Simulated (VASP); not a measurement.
# TePb (Fm-3m) in VASP: notebook

The runs below take TePb through density of states, elastic constants, vibrations by perturbation theory, with LDA, PBE.

All numbers are computed with VASP 6.6.1; they aren't measurements. Logs are shortened: lines on timing, memory, paths and dates and some standing lists are left out, and cuts for length are marked.

**1. The cell of the first run**

The structure is cubic, space group Fm-3m (No. 225). Conventional cell: a = 6.462 Å, b = 6.462 Å, c = 6.462 Å, α = 90.00°, β = 90.00°, γ = 90.00°. Within 4.3 Å of Pb (site symmetry m-3m) lie 6 Te at 3.23 Å. Te (site symmetry m-3m) has 6 Pb at 3.23 Å within 4.3 Å.

**2. Density of states, LDA, collinear spin, ferromagnetic start**

POSCAR reads:

```
TePb
1.0
    0.0000000000      3.2310000000      3.2310000000
    3.2310000000      0.0000000000      3.2310000000
    3.2310000000      3.2310000000      0.0000000000
Pb Te
1 1
Direct
    0.0000000000      0.0000000000      0.0000000000
    0.5000000000      0.5000000000      0.5000000000
```

INCAR.step1 reads:

```
PREC = Accurate ; ENCUT = 520
EDIFF = 1E-6 ; ISMEAR = -1
SIGMA = 0.025 ; LREAL = False
LASPH = True ; NELM = 150
ALGO = Normal ; ISIF = 2
LWAVE = False ; LCHARG = True
ISPIN = 2 ; MAGMOM = 0.5 0
NBANDS = 21
```

KPOINTS.step1 reads:

```
regular mesh
0
Gamma
  7 7 7
```

INCAR.step2 reads:

```
PREC = Accurate ; ENCUT = 520
EDIFF = 1E-6 ; ISMEAR = -5
SIGMA = 0.025 ; LREAL = False
LASPH = True ; NELM = 150
ALGO = Normal ; ISIF = 2
LWAVE = False ; LCHARG = False
ISPIN = 2 ; MAGMOM = 0.5 0
LORBIT = 10 ; NBANDS = 21
NEDOS = 2001 ; ICHARG = 11
```

KPOINTS.step2 reads:

```
regular mesh
0
Gamma
  11 11 11
```

Potentials or basis: VASP PAW LDA potentials, release 64 (Pb_d, Te).

Run with:

```bash
cat potpaw_LDA.64/Pb_d/POTCAR potpaw_LDA.64/Te/POTCAR > POTCAR
cp INCAR.step1 INCAR
cp KPOINTS.step1 KPOINTS
mpirun -np 1 vasp_std > vasp.out
cp INCAR.step2 INCAR
cp KPOINTS.step2 KPOINTS
mpirun -np 1 vasp_std > vasp.out
```

OUTCAR:

```text
PREC = Accurate
   ENCUT = 520
   EDIFF = 1E-6
   ISMEAR = -5
   LREAL = False
   LASPH = True
   NELM = 150
   ISIF = 2
   ISPIN = 2
   LORBIT = 10
   ICHARG = 11

 ion  position               nearest neighbor table
   1  0.000  0.000  0.000-   2 3.23   2 3.23   2 3.23   2 3.23   2 3.23   2 3.23
   2  0.500  0.500  0.500-   1 3.23   1 3.23   1 3.23   1 3.23   1 3.23   1 3.23

  LATTYP: Found a face centered cubic cell.
 ALAT       =     6.4620000000

  Lattice vectors:

 A1 = (   0.0000000000,   3.2310000000,   3.2310000000)
 A2 = (   3.2310000000,   0.0000000000,   3.2310000000)
 A3 = (   3.2310000000,   3.2310000000,   0.0000000000)

Analysis of symmetry for initial positions (statically):
=====================================================================
 Subroutine PRICEL returns:
 Original cell was already a primitive cell.

 Routine SETGRP: Setting up the symmetry group for a
 face centered cubic supercell.

 Subroutine GETGRP returns: Found 48 space group operations
[... 9 lines left out ...]

 Routine SETGRP: Setting up the symmetry group for a
 face centered cubic supercell.

 Subroutine GETGRP returns: Found 48 space group operations
 (whereof 48 operations were pure point group operations)
 out of a pool of 48 trial point group operations.

The dynamic configuration has the point symmetry O_h .

Analysis of structural, dynamic, and magnetic symmetry:
=====================================================================
 Subroutine PRICEL returns:
 Original cell was already a primitive cell.

 Routine SETGRP: Setting up the symmetry group for a
 face centered cubic supercell.

 Subroutine GETGRP returns: Found 48 space group operations
 (whereof 48 operations were pure point group operations)
 out of a pool of 48 trial point group operations.

The overall configuration has the point symmetry O_h .

 Subroutine INISYM returns: Found 48 space group operations
[... 5 lines left out ...]
                                     Primitive cell

  volume of cell :      67.4592

  direct lattice vectors                    reciprocal lattice vectors
     0.000000000  3.231000000  3.231000000    -0.154750851  0.154750851  0.154750851
     3.231000000  0.000000000  3.231000000     0.154750851 -0.154750851  0.154750851
     3.231000000  3.231000000  0.000000000     0.154750851  0.154750851 -0.154750851

  length of vectors
     4.569324020  4.569324020  4.569324020     0.268036337  0.268036337  0.268036337

  position of ions in fractional coordinates (direct lattice)
     0.000000000  0.000000000  0.000000000
     0.500000000  0.500000000  0.500000000

  ion indices of the primitive-cell ions
   primitive index   ion index
                 1           1
                 2           2

----------------------------------------------------------------------------------------

 KPOINTS: regular mesh

Automatic generation of k-mesh.
 Grid dimensions read from file:
 generate k-points for:   11   11   11

 Generating k-lattice:

  Cartesian coordinates                     Fractional coordinates (reciprocal lattice)
    -0.014068259  0.014068259  0.014068259     0.090909091  0.000000000  0.000000000
     0.014068259 -0.014068259  0.014068259     0.000000000  0.090909091  0.000000000
     0.014068259  0.014068259 -0.014068259     0.000000000  0.000000000  0.090909091

  Length of vectors
     0.024366940  0.024366940  0.024366940

  Shift w.r.t. Gamma in fractional coordinates (k-lattice)
     0.000000000  0.000000000  0.000000000

 TETIRR: Found    201 inequivalent tetrahedra from     7986

 Subroutine IBZKPT returns following result:
 ===========================================

 Found     56 irreducible k-points:

 Following reciprocal coordinates:
            Coordinates               Weight
  0.000000  0.000000  0.000000      1.000000
  0.090909  0.000000  0.000000      8.000000
  0.181818  0.000000  0.000000      8.000000
  0.272727  0.000000  0.000000      8.000000
  0.363636  0.000000  0.000000      8.000000
  0.454545  0.000000  0.000000      8.000000
[... 16 lines left out ...]
 -0.272727  0.181818  0.000000     24.000000
 -0.181818  0.181818  0.000000     12.000000
 [... further k-points ...]
   k-points           NKPTS =     56   k-points in BZ     NKDIM =     56   number of bands    NBANDS=     21
   number of dos      NEDOS =   2001   number of ions     NIONS =      2
   total plane-waves  NPLWV =  46656
   dimension x,y,z NGX =    36 NGY =   36 NGZ =   36
   dimension x,y,z NGXF=    72 NGYF=   72 NGZF=   72
   ions per type =               1   1
   NGX,Y,Z   is equivalent  to a cutoff of  13.10, 13.10, 13.10 a.u.
   NGXF,Y,Z  is equivalent  to a cutoff of  26.20, 26.20, 26.20 a.u.
 SYSTEM =  unknown system
   PREC   = accura    normal or accurate (medium, high low for compatibility)
   ISTART =      0    job   : 0-new  1-cont  2-samecut
   ICHARG =     11    charge: 1-file 2-atom 10-const
   ISPIN  =      2    spin polarized calculation?
   LNONCOLLINEAR =      F non collinear calculations
   LSORBIT =      F    spin-orbit coupling
   LASPH  =      T    aspherical Exc in radial PAW
   ENCUT  =  520.0 eV  38.22 Ry    6.18 a.u.   8.50  8.50  8.50*2*pi/ulx,y,z
   NELM   =    150;   NELMIN=  2; NELMDL=  0     # of ELM steps
   EDIFF  = 0.1E-05   stopping-criterion for ELM
   LREAL  =      F    real-space projection
   EDIFFG = 0.1E-04   stopping-criterion for IOM
   NSW    =      0    number of steps for IOM
   IBRION =     -1    ionic relax: 0-MD 1-quasi-New 2-CG
   NFREE  =      0    steps in history (QN), initial steepest desc. (CG)
   ISIF   =      2    stress and relaxation
   ISYM   =      2    0-nonsym 1-usesym 2-fastsym
   POTIM  = 0.5000    time-step for ionic-motion
   TEBEG  =    0.0;   TEEND  =   0.0 temperature during run
   PSTRESS=    0.0 pullay stress
   NELECT =      20.0000    total number of electrons
   NUPDOWN=      -1.0000    fix difference up-down
   EMIN   =  10.00;   EMAX   =-10.00  energy-range for DOS
   EFERMI =   0.00;   METHOD = LEGACY
   ISMEAR =    -5;   SIGMA  =   0.03  broadening in eV -4-tet -1-fermi 0-gaus
   EFERMI_NEDOS =   21; number of points for ismear=-14 and -15
   IALGO  =     38    algorithm
   IMIX   =      4    mixing-type and parameters
     AMIX     =   0.40;   BMIX     =  1.00
     AMIX_MAG =   1.60;   BMIX_MAG =  1.00
  volume/ion in A,a.u.               =      33.73       227.62
  Fermi-wavevector in a.u.,A,eV,Ry     =   1.091619  2.062861 16.213147  1.191633
  Thomas-Fermi vector in A             =   2.227868
   LORBIT       =     10    0 simple, 1 ext, 2 COOP (PROOUT), +10 PAW based schemes
   GGA     = CA    functional components
   LHFCALC =     F    Hartree Fock is set to
   AEXX    =    0.0000 exact exchange contribution
   IVDW    =     0    specifies the selected vdW correction
   LEPSILON=     F    determine dielectric tensor
   LRPA    =     F    only Hartree local field effects (RPA)
 spin polarized calculation
 Fermi weights with tetrahedron method with Bloechl corrections
  energy-cutoff  :      520.00
  volume of cell :       67.46
 maximum number of plane-waves:      1839
 NGX is ok and might be reduce to    36

 number of electron      20.0000003 magnetization       0.0000402

 Free energy of the ion-electron system (eV)
  ---------------------------------------------------
  ext. energy  EPLUGINS =         0.00000000
  ---------------------------------------------------
  free energy    TOTEN  =        -8.76286210 eV

  energy without entropy =       -8.76286210  energy(sigma->0) =       -8.76286210

 E-fermi :   5.3602     XC(G=0):  -9.5750

 val. band max:        5.3579672883   @ k =   0.4545   0.0000   0.0000
 cond. band min:       6.1273623695   @ k =   0.4545   0.0000   0.0000
 fundamental gap:      0.7693950813
 Fermi energy:         5.3602467277

 spin component 1

 k-point     1 :       0.0000    0.0000    0.0000
  band No.  band energies     occupation
      1     -11.2556      1.00000
      2     -11.2556      1.00000
      3     -11.2380      1.00000
      4     -11.2380      1.00000
      5     -11.2380      1.00000
      6      -6.6420      1.00000
[... 13 lines left out ...]
     20      13.4023      0.00000
     21      23.8563      0.00000

 k-point     2 :       0.0909    0.0000    0.0000
  band No.  band energies     occupation
      1     -11.2565      1.00000
      2     -11.2565      1.00000
      3     -11.2378      1.00000
      4     -11.2369      1.00000
      5     -11.2369      1.00000
      6      -6.5710      1.00000
[... 13 lines left out ...]
     20      13.8632      0.00000
     21      22.8071      0.00000

 k-point     3 :       0.1818    0.0000    0.0000
  band No.  band energies     occupation
      1     -11.2593      1.00000
      2     -11.2593      1.00000
      3     -11.2372      1.00000
      4     -11.2336      1.00000
      5     -11.2336      1.00000
      6      -6.3619      1.00000
[... 13 lines left out ...]
     20      14.9678      0.00000
     21      21.0277      0.00000
[... 457 lines left out ...]
 k-point    23 :      -0.2727    0.1818    0.0000
  band No.  band energies     occupation
      1     -11.2705      1.00000
      2     -11.2672      1.00000
      3     -11.2335      1.00000
      4     -11.2258      1.00000
      5     -11.2250      1.00000
      6      -5.5548      1.00000
[... 13 lines left out ...]
     20      19.1062      0.00000
     21      19.5540      0.00000

 k-point    24 :      -0.1818    0.1818    0.0000
  band No.  band energies     occupation
      1     -11.2660      1.00000
      2     -11.2640      1.00000
      3     -11.2357      1.00000
      4     -11.2299      1.00000
      5     -11.2266      1.00000
      6      -5.9226      1.00000
[... 13 lines left out ...]
     20      17.6437      0.00000
     21      18.7178      0.00000

 [... further k-points ...]

 spin component 2

 k-point     1 :       0.0000    0.0000    0.0000
  band No.  band energies     occupation
      1     -11.2557      1.00000
      2     -11.2557      1.00000
      3     -11.2382      1.00000
      4     -11.2382      1.00000
      5     -11.2382      1.00000
      6      -6.6420      1.00000
[... 13 lines left out ...]
     20      13.4023      0.00000
     21      23.8567      0.00000

 k-point     2 :       0.0909    0.0000    0.0000
  band No.  band energies     occupation
      1     -11.2566      1.00000
      2     -11.2566      1.00000
      3     -11.2379      1.00000
      4     -11.2371      1.00000
      5     -11.2371      1.00000
      6      -6.5710      1.00000
[... 13 lines left out ...]
     20      13.8632      0.00000
     21      22.8087      0.00000

 k-point     3 :       0.1818    0.0000    0.0000
  band No.  band energies     occupation
      1     -11.2595      1.00000
      2     -11.2595      1.00000
      3     -11.2374      1.00000
      4     -11.2337      1.00000
      5     -11.2337      1.00000
      6      -6.3619      1.00000
[... 13 lines left out ...]
     20      14.9678      0.00000
     21      21.0277      0.00000
[... 457 lines left out ...]
 k-point    23 :      -0.2727    0.1818    0.0000
  band No.  band energies     occupation
      1     -11.2706      1.00000
      2     -11.2673      1.00000
      3     -11.2336      1.00000
      4     -11.2259      1.00000
      5     -11.2251      1.00000
      6      -5.5548      1.00000
[... 13 lines left out ...]
     20      19.1062      0.00000
     21      19.5382      0.00000

 k-point    24 :      -0.1818    0.1818    0.0000
  band No.  band energies     occupation
      1     -11.2661      1.00000
      2     -11.2641      1.00000
      3     -11.2358      1.00000
      4     -11.2300      1.00000
      5     -11.2268      1.00000
      6      -5.9226      1.00000
[... 13 lines left out ...]
     20      17.6437      0.00000
     21      18.7178      0.00000

 [... further k-points ...]

------------------------ aborting loop because EDIFF is reached ----------------------------------------

  FORCE on cell =-STRESS in cart. coord.  units (eV):
  Direction    XX          YY          ZZ          XY          YZ          ZX
  --------------------------------------------------------------------------------------
  -------------------------------------------------------------------------------------
  Total       -0.6896114     -0.6896114     -0.6896114      0.0000000      0.0000000      0.0000000
  in kB      -16.3785012    -16.3785012    -16.3785012      0.0000000      0.0000000      0.0000000
  external PRESSURE =     -16.3785012 kB  Pullay stress =       0.0000000 kB

 VOLUME and BASIS-vectors are now :
 -----------------------------------------------------------------------------
  energy-cutoff  :      520.00
  volume of cell :       67.46
      direct lattice vectors                 reciprocal lattice vectors
     0.000000000  3.231000000  3.231000000    -0.154750851  0.154750851  0.154750851
     3.231000000  0.000000000  3.231000000     0.154750851 -0.154750851  0.154750851
     3.231000000  3.231000000  0.000000000     0.154750851  0.154750851 -0.154750851

 POSITION                                       TOTAL-FORCE (eV/Angst)
 -----------------------------------------------------------------------------------
      0.00000      0.00000      0.00000        -0.000000     -0.000000     -0.000000
      3.23100      3.23100      3.23100         0.000000      0.000000      0.000000
 -----------------------------------------------------------------------------------
    total drift:                               -0.000000      0.000000      0.000000

  FREE ENERGIE OF THE ION-ELECTRON SYSTEM (eV)
  ---------------------------------------------------
  free  energy   TOTEN  =        -8.7628620983 eV

  energy  without entropy=       -8.7628620983  energy(sigma->0) =       -8.76286210

 total charge

# of ion       s       p       d       tot
------------------------------------------
    1        1.456   0.596   9.828  11.880
    2        1.382   1.994   0.019   3.396
--------------------------------------------------
tot          2.838   2.590   9.847  15.276

 magnetization (x)

# of ion       s       p       d       tot
------------------------------------------
    1       -0.000   0.000   0.000  -0.000
    2       -0.000   0.000   0.000  -0.000
--------------------------------------------------
tot         -0.000   0.000   0.000  -0.000
```

Wall time 2.1 min (1 thread of Intel Xeon Platinum 8488C (Sapphire Rapids), shared host); peak memory 0.26 GiB.

Results:

| Property | Result |
| --- | --- |
| Net moment | 0.00 μB per cell |
| Valence electrons inside the program's atomic spheres | Pb 11.88; Te 3.40 |

Caveat: this odd mesh misses L, where the gap lies, so gap, dielectric constants and Born charges aren't listed; spin-orbit coupling is left out, which moves the levels of the heavy elements.

**3. Elastic constants, PBE**

INCAR reads:

```
PREC = Accurate ; ENCUT = 600
EDIFF = 1E-8 ; ISMEAR = -1
SIGMA = 0.05 ; LREAL = False
LASPH = True ; NELM = 100
ALGO = Normal ; ISIF = 3
LWAVE = False ; LCHARG = False
GGA = PE ; NBANDS = 17
IBRION = 6 ; NFREE = 2
POTIM = 0.015 ; NSW = 1
```

KPOINTS reads:

```
regular mesh
0
Gamma
  5 5 5
```

POSCAR is that of step 2.

Potentials or basis: VASP PAW PBE potentials, release 64 (Pb_d, Te).

Run with:

```bash
cat potpaw_PBE.64/Pb_d/POTCAR potpaw_PBE.64/Te/POTCAR > POTCAR
mpirun -np 1 vasp_std > vasp.out
```

It took 10 min on 1 thread of Intel Xeon Platinum 8259CL at 2.50GHz (Skylake/Cascade Lake), shared host; peak memory 0.29 GiB.

Results (log left out):

```yaml
Elastic_constants_C11_C12_C44: 131, 7, 14 GPa
Voigt_bulk_modulus: 48 GPa
Highest_phonon_frequency_at_Γ_LO-TO_splitting_left_out: 35 cm⁻¹
```

Phonon frequencies in cm⁻¹ (negative: imaginary):
```csv
q point,frequencies
"(0.000, 0.000, 0.000)",0 0 0 35 35 35
```

Elastic tensor in Voigt notation (GPa, in the Cartesian axes of the cell as first typed):
```
131   7   7   0   0   0
  7 131   7   0   0   0
  7   7 131   0   0   0
  0   0   0  14   0   0
  0   0   0   0  14   0
  0   0   0   0   0  14
```

Clamped-ion elastic tensor (GPa):
```
131   7   7   0   0   0
  7 131   7   0   0   0
  7   7 131   0   0   0
  0   0   0  14   0   0
  0   0   0   0  14   0
  0   0   0   0   0  14
```

Pressure term: the cell is under a pressure of 2.1 GPa, the mean of the first three numbers on the first "in kB" line of OUTCAR. That line isn't among those quoted here. With IBRION = 6, VASP's tables follow a convention in which the nine constants of the upper-left block (C11, C12, …, C33) lack the cell's pressure, while stability, moduli and sound speeds follow from the slopes of stress against strain, which include it. So 2.1 GPa was added to those nine, and the others, such as C44, are unchanged. That makes C11 131 GPa in place of 128, and the Voigt bulk modulus 48 GPa in place of 46.

Caveat: the cell is under stress, which shifts elastic constants; this odd mesh misses L, where the gap lies, so gap, dielectric constants and Born charges aren't listed; spin-orbit coupling is left out, which moves the levels of the heavy elements.

(Part 1 of 3 ends here.)
